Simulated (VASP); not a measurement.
# ZrW17Se35 (a cell with a defect) in VASP: further runs

The runs below take ZrW17Se35 (a cell with a defect) through single point, with PBEsol.

Program: VASP 6.6.1. These are calculated values, not measurements. Logs are shortened: lines on timing, memory, paths and dates and some standing lists are left out, and cuts for length are marked.

**1. The cell of the first run**

The cell holds a defect, 53 atoms: a = 9.750 Å, b = 9.750 Å, c = 12.826 Å, α = 90.00°, β = 90.00°, γ = 120.00°.

**2. Single point, PBEsol**

Contents of INCAR:

```
SYSTEM = ZrW17Se35
  PREC = Accurate
  ENCUT = 400
  EDIFF = 1E-6
  ISMEAR = -1
  SIGMA = 0.01
  LREAL = Auto
  LASPH = .TRUE.
  NELM = 120
  ALGO = Normal
  ISIF = 2
  LWAVE = .FALSE.
  LCHARG = .TRUE.
  GGA = PS
  LELF = .TRUE.
  LVHAR = .TRUE.
  NBANDS = 262
  GGA_COMPAT = .FALSE.
```

Contents of KPOINTS:

```
Automatic mesh
0
Gamma
  1 1 1
  0.25 0.25 0.25
```

Contents of POSCAR:

```
ZrW17Se35
1.0
    9.7497821400      0.0000000800      0.0000000000
   -4.8748911500      8.4435589800      0.0000000000
    0.0000000000      0.0000000000     12.8261208300
W Se Zr
17 35 1
Direct
    0.2207940800      0.1108627700      0.7493624400
    0.1085555900      0.2246597700      0.2458235100
    0.2209542400      0.4447997400      0.7502861700
    0.1105109000      0.5459015300      0.2459221500
    0.2208855300      0.7779204000      0.7491900900
    0.1126135300      0.8897056100      0.2528632300
    0.5539127300      0.1109457600      0.7491813200
    0.4431985200      0.2180876100      0.2518131700
    0.5540624600      0.4445894900      0.7492497800
    0.5540938400      0.7779074000      0.7492346600
    0.4445631000      0.8903001400      0.2510393300
    0.8875750400      0.1111964700      0.7493603900
    0.7814503400      0.2223022500      0.2499140800
    0.8875455500      0.4447179800      0.7493645300
    0.7808570700      0.5524633600      0.2540388900
    0.8877958900      0.7781170300      0.7491104500
    0.7874059200      0.9065444800      0.2545234900
    0.1101533800      0.2210597200      0.8819435000
    0.2199963900      0.1200850700      0.3830449500
    0.1111932400      0.2228815800      0.6171982800
    0.2209084500      0.1114125300      0.1179819300
    0.1099213600      0.5559356900      0.8822054600
    0.1106520700      0.5547710500      0.6169132400
    0.2130998000      0.4393293200      0.1030992400
    0.1100677900      0.8881445200      0.8821822300
    0.2209012500      0.7666156200      0.3813190300
    0.1102296300      0.8883107800      0.6162696900
    0.2197767000      0.7759284200      0.1191248600
    0.4437339300      0.2218730700      0.8820603100
    0.5569322800      0.1115009700      0.3837659100
    0.4433365100      0.2217363100      0.6166277100
    0.5552451800      0.1108131100      0.1182851900
    0.4443832700      0.5556532300      0.8824078600
    0.5564471300      0.4401835400      0.3856425500
    0.4425904200      0.5547184100      0.6167971000
    0.5562303000      0.4438195000      0.1227541900
    0.4436563400      0.8884011400      0.8821612300
    0.5603814400      0.7849806300      0.3830317300
    0.4435284600      0.8882327100      0.6164517300
    0.5601882100      0.7802832500      0.1236408800
    0.7763870900      0.2217845800      0.8819344600
    0.9023948200      0.1290027900      0.3871512800
    0.7770731000      0.2221742300      0.6168332300
    0.8897742100      0.1131470200      0.1129027500
    0.7767237800      0.5552126000      0.8820719100
    0.8979504400      0.4424557200      0.3832289000
    0.7769650800      0.5550471800      0.6166333400
    0.8890485000      0.4459302700      0.1169584900
    0.7767484000      0.8881464200      0.8819417700
    0.8891780600      0.7794252800      0.3840286200
    0.7771188100      0.8889172200      0.6164843300
    0.8872735000      0.7788025100      0.1239941400
    0.4132200800      0.5394889600      0.2562593700
```

Potentials or basis: VASP PAW PBE potentials, release 64 (W_sv, Se, Zr_sv).

Run with:

```sh
$ cat potpaw_PBE.64/W_sv/POTCAR potpaw_PBE.64/Se/POTCAR potpaw_PBE.64/Zr_sv/POTCAR > POTCAR
$ mpirun -np 1 vasp_std > vasp.out
```

OUTCAR:

```text
SYSTEM = ZrW17Se35
   PREC = Accurate
   ENCUT = 400
   EDIFF = 1E-6
   ISMEAR = -1
   LREAL = Auto
   LASPH = .TRUE.
   NELM = 120
   ISIF = 2
   GGA = PS

 ion  position               nearest neighbor table
   1  0.221  0.111  0.749-  18 2.52  20 2.52  31 2.54  25 2.54  29 2.54  27 2.54  16 3.25   5 3.25
                             7 3.25  12 3.25   9 3.25   3 3.26
   2  0.109  0.225  0.246-  21 2.51  44 2.51  42 2.51  19 2.53  24 2.58  53 3.02  17 3.12   4 3.12
                            13 3.18   6 3.29   8 3.30
   3  0.221  0.445  0.750-  22 2.53  23 2.53  18 2.53  20 2.53  33 2.54  35 2.54  10 3.25   5 3.25
                             9 3.25  14 3.25  12 3.25   1 3.26
   4  0.111  0.546  0.246-  48 2.50  46 2.51  28 2.53  24 2.54  26 2.55  53 2.99   2 3.12  13 3.18
                            15 3.25  11 3.31   6 3.34
   5  0.221  0.778  0.749-  27 2.53  25 2.53  22 2.53  23 2.54  39 2.54  37 2.54   1 3.25   7 3.25
                             3 3.25  16 3.25  10 3.25  14 3.25
   6  0.113  0.890  0.253-  52 2.52  50 2.53  28 2.53  21 2.55  26 2.56  19 2.56   8 3.21  11 3.23
                            17 3.26  15 3.26   2 3.29   4 3.34
   7  0.554  0.111  0.749-  31 2.53  29 2.53  41 2.54  43 2.54  39 2.54  37 2.54   5 3.25   1 3.25
                            10 3.25  12 3.25   9 3.25  14 3.25
   8  0.443  0.218  0.252-  30 2.52  32 2.52  36 2.52  19 2.53  34 2.54  21 2.54  11 3.20   6 3.21
                            15 3.28  13 3.28  53 3.29   2 3.30
   9  0.554  0.445  0.749-  35 2.53  33 2.53  31 2.54  47 2.54  45 2.54  29 2.54   3 3.25  10 3.25
                            14 3.25   1 3.25   7 3.25  16 3.25
  10  0.554  0.778  0.749-  39 2.53  37 2.53  49 2.54  35 2.54  33 2.54  51 2.54   3 3.25   7 3.25
                             5 3.25   9 3.25  12 3.25  16 3.25
  11  0.445  0.890  0.251-  40 2.51  38 2.52  32 2.52  26 2.52  30 2.53  28 2.54   8 3.20   6 3.23
                            13 3.26  17 3.27  53 3.28   4 3.31
[... 45 lines left out ...]
  51  0.777  0.889  0.616-  16 2.53  12 2.54  10 2.54
  52  0.887  0.779  0.124-   6 2.52  15 2.54  17 2.55
  53  0.413  0.539  0.256-  24 2.59  34 2.64  38 2.65  36 2.65  40 2.66   4 2.99   2 3.02  11 3.28
                             8 3.29  15 3.52  17 3.61

  LATTYP: Found a hexagonal cell.
 ALAT       =     9.7497821400
 C/A-ratio  =     1.3155289673

  Lattice vectors:

 A1 = (   9.7497821400,   0.0000000800,   0.0000000000)
 A2 = (  -4.8748911500,   8.4435589800,   0.0000000000)
 A3 = (   0.0000000000,   0.0000000000,  12.8261208300)

Analysis of symmetry for initial positions (statically):
=====================================================================
 Subroutine PRICEL returns:
 Original cell was already a primitive cell.

 Routine SETGRP: Setting up the symmetry group for a
 hexagonal supercell.

 Subroutine GETGRP returns: Found  1 space group operations
 (whereof  1 operations were pure point group operations)
 out of a pool of 24 trial point group operations.

The static configuration has the point symmetry C_1 .

Analysis of symmetry for dynamics (positions and initial velocities):
=====================================================================
 Subroutine PRICEL returns:
 Original cell was already a primitive cell.

 Routine SETGRP: Setting up the symmetry group for a
 hexagonal supercell.

 Subroutine GETGRP returns: Found  1 space group operations
 (whereof  1 operations were pure point group operations)
 out of a pool of 24 trial point group operations.

The dynamic configuration has the point symmetry C_1 .

 Subroutine INISYM returns: Found  1 space group operations
 (whereof  1 operations are pure point group operations),
 and found     1 'primitive' translations

----------------------------------------------------------------------------------------

                                     Primitive cell

  volume of cell :    1055.8830

  direct lattice vectors                    reciprocal lattice vectors
[... 44 lines left out ...]
[... 5 lines left out ...]
   TEBEG  =    0.0;   TEEND  =   0.0 temperature during run
   PSTRESS=    0.0 pullay stress
   NELECT =     460.0000    total number of electrons
   NUPDOWN=      -1.0000    fix difference up-down
   EMIN   =  10.00;   EMAX   =-10.00  energy-range for DOS
   EFERMI =   0.00;   METHOD = LEGACY
   ISMEAR =    -1;   SIGMA  =   0.01  broadening in eV -4-tet -1-fermi 0-gaus
   EFERMI_NEDOS =   21; number of points for ismear=-14 and -15
   IALGO  =     38    algorithm
   IMIX   =      4    mixing-type and parameters
     AMIX     =   0.40;   BMIX     =  1.00
     AMIX_MAG =   1.60;   BMIX_MAG =  1.00
  volume/ion in A,a.u.               =      19.92       134.44
  Fermi-wavevector in a.u.,A,eV,Ry     =   1.241049  2.345242 20.955721  1.540202
  Thomas-Fermi vector in A             =   2.375463
   LORBIT       =      0    0 simple, 1 ext, 2 COOP (PROOUT), +10 PAW based schemes
   GGA     = PS    functional components
   LHFCALC =     F    Hartree Fock is set to
   AEXX    =    0.0000 exact exchange contribution
   IVDW    =     0    specifies the selected vdW correction
   LEPSILON=     F    determine dielectric tensor
   LRPA    =     F    only Hartree local field effects (RPA)
 non-spin polarized calculation
  energy-cutoff  :      400.00
  volume of cell :     1055.88
 maximum number of plane-waves:     19189
   NGX = 31   NGY = 31   NGZ = 41

 number of electron     459.9999999 magnetization

 Free energy of the ion-electron system (eV)
  ---------------------------------------------------
  ext. energy  EPLUGINS =         0.00000000
  ---------------------------------------------------
  free energy    TOTEN  =      -408.59945876 eV

  energy without entropy =     -408.59930921  energy(sigma->0) =     -408.59938398

 E-fermi :   6.0973     XC(G=0): -11.0246

 val. band max:        6.0263250832   @ k =   0.5000  -0.2500   0.2500
 cond. band min:       6.1636270504   @ k =  -0.2500   0.5000   0.2500
 fundamental gap:      0.1373019671
 Fermi energy:         6.0972868545

 k-point     1 :       0.2500    0.2500    0.2500
  band No.  band energies     occupation
      1     -68.0940      2.00000
      2     -68.0377      2.00000
      3     -67.9319      2.00000
      4     -67.9292      2.00000
      5     -67.9273      2.00000
      6     -67.9248      2.00000
[... 1459 lines left out ...]
    241       8.2137      0.00000
    242       8.2629      0.00000
 [bands above 242 left out]

------------------------ aborting loop because EDIFF is reached ----------------------------------------

  FORCE on cell =-STRESS in cart. coord.  units (eV):
  Direction    XX          YY          ZZ          XY          YZ          ZX
  --------------------------------------------------------------------------------------
  -------------------------------------------------------------------------------------
  Total        4.9872274      3.7094660     -5.3600945     -1.9958930      0.3170329      0.3722153
  in kB        7.5675268      5.6286753     -8.1333086     -3.0285312      0.4810598      0.5647927
  external PRESSURE =       1.6876312 kB  Pullay stress =       0.0000000 kB

 VOLUME and BASIS-vectors are now :
 -----------------------------------------------------------------------------
  energy-cutoff  :      400.00
  volume of cell :     1055.88
      direct lattice vectors                 reciprocal lattice vectors
     9.749782140  0.000000080  0.000000000     0.102566394  0.059216736  0.000000000
    -4.874891150  8.443558980  0.000000000    -0.000000001  0.118433471  0.000000000
     0.000000000  0.000000000 12.826120830     0.000000000  0.000000000  0.077965896

 POSITION                                       TOTAL-FORCE (eV/Angst)
 -----------------------------------------------------------------------------------
      1.61225      0.93608      9.61141         0.134667     -0.087846     -0.013471
     -0.03680      1.89693      3.15296        -0.076875     -0.013126     -0.138211
     -0.01409      3.75569      9.62326         0.133072     -0.068303     -0.010338
     -1.58375      4.60935      3.15423        -0.072114      0.219944     -0.044821
     -1.63869      6.56842      9.60920         0.127769     -0.075093      0.010384
     -3.23926      7.51228      3.24325        -0.079858      0.157811     -0.024600
[... 45 lines left out ...]
      4.85415      6.57586      1.59036         0.079743     -0.020641      0.209039
      1.39886      4.55521      3.28681         0.010592      0.151679     -0.049254
 -----------------------------------------------------------------------------------
    total drift:                               -0.016641     -0.008306      0.025809

  FREE ENERGIE OF THE ION-ELECTRON SYSTEM (eV)
  ---------------------------------------------------
  free  energy   TOTEN  =      -408.5994587551 eV

  energy  without entropy=     -408.5993092114  energy(sigma->0) =     -408.59938398
```

Run time: 35 min. Hardware: 1 thread of Intel Xeon Platinum 8375C at 2.90GHz (Ice Lake), shared host; peak memory 1.1 GiB.

What came out:

```yaml
Free_energy: -408.5995 eV
Pressure: 0.2 GPa
Largest_force: 0.304 eV/Å
Band_gap_on_the_k_mesh: 0.14 eV
```

Forces on the atoms (eV/Å):
```
W    0.135 -0.088 -0.013
W   -0.077 -0.013 -0.138
W    0.133 -0.068 -0.010
W   -0.072  0.220 -0.045
W    0.128 -0.075  0.010
W   -0.080  0.158 -0.025
W    0.132 -0.069  0.015
W   -0.066  0.121  0.029
W    0.134 -0.094  0.001
W    0.128 -0.077 -0.007
W   -0.222  0.037 -0.016
W    0.124 -0.057 -0.005
W   -0.087  0.097  0.024
W    0.142 -0.070  0.007
W   -0.090 -0.035  0.005
W    0.137 -0.089  0.005
W   -0.155 -0.239  0.048
Se  -0.067  0.023 -0.182
Se   0.090  0.025 -0.254
Se  -0.084 -0.006  0.243
Se   0.030 -0.130  0.217
Se  -0.057  0.030 -0.210
Se  -0.080  0.043  0.240
Se   0.015 -0.055  0.187
Se  -0.078  0.051 -0.219
Se  -0.003 -0.053 -0.183
Se  -0.068  0.052  0.222
Se   0.063 -0.064  0.192
Se  -0.069  0.031 -0.216
Se   0.071 -0.049 -0.201
Se  -0.070  0.042  0.211
Se   0.033 -0.025  0.223
Se  -0.077  0.037 -0.212
Se   0.128 -0.079 -0.264
Se  -0.053  0.050  0.247
Se   0.094 -0.044  0.225
Se  -0.066  0.041 -0.220
Se   0.056  0.043 -0.147
Se  -0.069  0.034  0.204
Se  -0.029  0.037  0.155
Se  -0.044  0.029 -0.215
Se   0.013 -0.077 -0.274
Se  -0.042  0.020  0.207
Se   0.070  0.061  0.224
Se  -0.064  0.057 -0.226
Se   0.039 -0.023 -0.178
Se  -0.067  0.049  0.194
Se   0.018 -0.043  0.190
Se  -0.059  0.060 -0.204
Se   0.050  0.008 -0.230
Se  -0.060  0.037  0.213
Se   0.080 -0.021  0.209
Zr   0.011  0.152 -0.049
```

Stress tensor (GPa, compression positive):
```
 0.76 -0.30  0.06
-0.30  0.56  0.05
 0.06  0.05 -0.81
```

Levels at points of the mesh, in eV from the valence-band top:
```csv
k point,band 226,band 227,band 228,band 229,band 230,band 231,band 232,band 233,band 234,band 235
"(0.25, 0.25, 0.25)",-0.40,-0.36,-0.26,-0.16,-0.01,0.20,1.25,1.46,1.47,1.63
```

Caveat: the PAW data sets were made with another functional, which shifts forces and pressure a little; spin-orbit coupling is left out, which moves the levels of the heavy elements.

**3. Single point, PBEsol**

Contents of INCAR:

```
SYSTEM = ZrW17Se35
PREC = Accurate
ENCUT = 400
EDIFF = 1E-6
ISMEAR = -1
SIGMA = 0.01
LREAL = Auto
LASPH = .TRUE.
NELM = 120
ALGO = Normal
ISIF = 2
LWAVE = .FALSE.
LCHARG = .FALSE.
GGA = PS
NBANDS = 262
GGA_COMPAT = .FALSE.
```

KPOINTS is that of step 2.

Contents of POSCAR:

```
ZrW17Se35
1.0
    9.7497821400      0.0000000800      0.0000000000
   -4.8748911500      8.4435589800      0.0000000000
    0.0000000000      0.0000000000     12.8261208300
W Se Zr
17 35 1
Direct
    0.2216073700      0.1109726300      0.7498284200
    0.1115464400      0.2274276200      0.2469711100
    0.2221792400      0.4444186000      0.7503581000
    0.1183642700      0.5613461500      0.2533697600
    0.2213991400      0.7775122200      0.7495139600
    0.1025094200      0.8970880500      0.2497523200
    0.5550137100      0.1102261200      0.7498185000
    0.4442499700      0.2160163300      0.2505979500
    0.5558402600      0.4428778900      0.7509646700
    0.5547274800      0.7769036800      0.7503538800
    0.4380188900      0.8807655500      0.2533531800
    0.8881772500      0.1107744900      0.7496377500
    0.7805520700      0.2182362900      0.2517158900
    0.8886369000      0.4439522200      0.7497927200
    0.7832742900      0.5551184100      0.2504800500
    0.8881571100      0.7774787800      0.7497451900
    0.7719087400      0.8876587700      0.2467184800
    0.1108079000      0.2213477000      0.8825509000
    0.2216222000      0.1241311600      0.3825436200
    0.1113764400      0.2222803800      0.6172937100
    0.2219424100      0.1161919300      0.1160523600
    0.1112106100      0.5552449900      0.8826829200
    0.1114246000      0.5543716900      0.6172620700
    0.2163265100      0.4455513300      0.1136240100
    0.1109372400      0.8881200900      0.8824198600
    0.2065731700      0.7926626500      0.3830736600
    0.1105356300      0.8885208300      0.6172657600
    0.2176800600      0.7816405600      0.1220606500
    0.4438789100      0.2196362200      0.8829265600
    0.5547921300      0.1016735800      0.3846933200
    0.4445586000      0.2210156200      0.6173439500
    0.5548654500      0.1035740400      0.1212068100
    0.4449245400      0.5540713200      0.8832527500
    0.5625510700      0.4367226100      0.3839069000
    0.4460069900      0.5530554400      0.6191893800
    0.5669672200      0.4326434800      0.1093504200
    0.4438310000      0.8875531600      0.8826685400
    0.3635714200      0.6355073800      0.3976277100
    0.4446297100      0.8876402400      0.6173268800
    0.5537884800      0.7828726000      0.1135159600
    0.7776967100      0.2211104000      0.8825448900
    0.8894477800      0.1091185400      0.3818277000
    0.7778654800      0.2213457200      0.6168703300
    0.8910697300      0.1083935400      0.1161402100
    0.7791624700      0.5550796000      0.8828020500
    0.8973480200      0.4441461100      0.3845836400
    0.7778938100      0.5544178100      0.6174363500
    0.8958116800      0.4442371600      0.1212642200
    0.7776304200      0.8880229400      0.8824522000
    0.8752253200      0.7776224800      0.3824063600
    0.7767467100      0.8876246100      0.6171611100
    0.8835847400      0.7774716600      0.1159589300
    0.4516397300      0.5475566100      0.2417798800
```

Potentials or basis: VASP PAW PBE potentials, release 64 (W_sv, Se, Zr_sv).

Run with:

```sh
$ cat potpaw_PBE.64/W_sv/POTCAR potpaw_PBE.64/Se/POTCAR potpaw_PBE.64/Zr_sv/POTCAR > POTCAR
$ mpirun -np 1 vasp_std > vasp.out
```

Wall time 33 min (1 thread of Intel Xeon Platinum 8375C at 2.90GHz (Ice Lake), shared host); peak memory 1.1 GiB.

The run converged. Its results:

| Quantity | Value |
| --- | --- |
| Free energy | -406.9524 eV |
| Pressure | 0.3 GPa |
| Largest force | 0.294 eV/Å |
| Band gap on the k mesh | 0.40 eV |

Forces in eV/Å, atoms in the order of the input:
```
W    0.136 -0.087  0.005
W   -0.168 -0.051 -0.040
W    0.117 -0.100  0.007
W   -0.180  0.012  0.048
W    0.145 -0.076  0.012
W   -0.186  0.092 -0.207
W    0.124 -0.071  0.000
W    0.005  0.163  0.009
W    0.160 -0.076 -0.005
W    0.143 -0.077 -0.011
W   -0.120  0.167  0.040
W    0.144 -0.084  0.011
W   -0.072  0.059  0.069
W    0.150 -0.071  0.011
W   -0.117 -0.102  0.028
W    0.124 -0.085  0.014
W   -0.031  0.162 -0.019
Se  -0.061  0.037 -0.216
Se   0.069  0.009 -0.200
Se  -0.069  0.010  0.236
Se   0.068 -0.154  0.241
Se  -0.046  0.032 -0.220
Se  -0.075  0.050  0.217
Se   0.055 -0.047  0.110
Se  -0.069  0.042 -0.217
Se   0.036 -0.012 -0.147
Se  -0.075  0.052  0.198
Se   0.075 -0.039  0.202
Se  -0.069  0.044 -0.219
Se   0.046 -0.039 -0.267
Se  -0.070  0.032  0.216
Se   0.003 -0.070  0.223
Se  -0.069  0.043 -0.196
Se   0.117 -0.060 -0.200
Se  -0.095  0.052  0.187
Se   0.016 -0.028  0.160
Se  -0.075  0.032 -0.214
Se  -0.034  0.011 -0.146
Se  -0.079  0.027  0.213
Se   0.061 -0.026  0.111
Se  -0.050  0.043 -0.205
Se   0.045 -0.007 -0.240
Se  -0.063  0.025  0.218
Se  -0.016  0.003  0.173
Se  -0.066  0.044 -0.209
Se   0.049 -0.014 -0.262
Se  -0.064  0.042  0.204
Se   0.031  0.027  0.221
Se  -0.057  0.049 -0.193
Se   0.027 -0.052 -0.200
Se  -0.045  0.059  0.244
Se   0.151  0.018  0.234
Zr   0.023 -0.007 -0.031
```

Stress tensor (GPa, compression positive):
```
 1.26 -0.84  0.00
-0.84  0.28  0.03
 0.00  0.03 -0.53
```

Levels at points of the mesh, in eV from the valence-band top:
```tsv
k point	band 227	band 228	band 229	band 230	band 231	band 232	band 233	band 234
(0.25, 0.25, 0.25)	-0.39	-0.29	-0.25	0.00	0.40	0.84	1.37	1.40
```

Caveat: the PAW data sets were made with another functional, which shifts forces and pressure a little; spin-orbit coupling is left out, which moves the levels of the heavy elements.
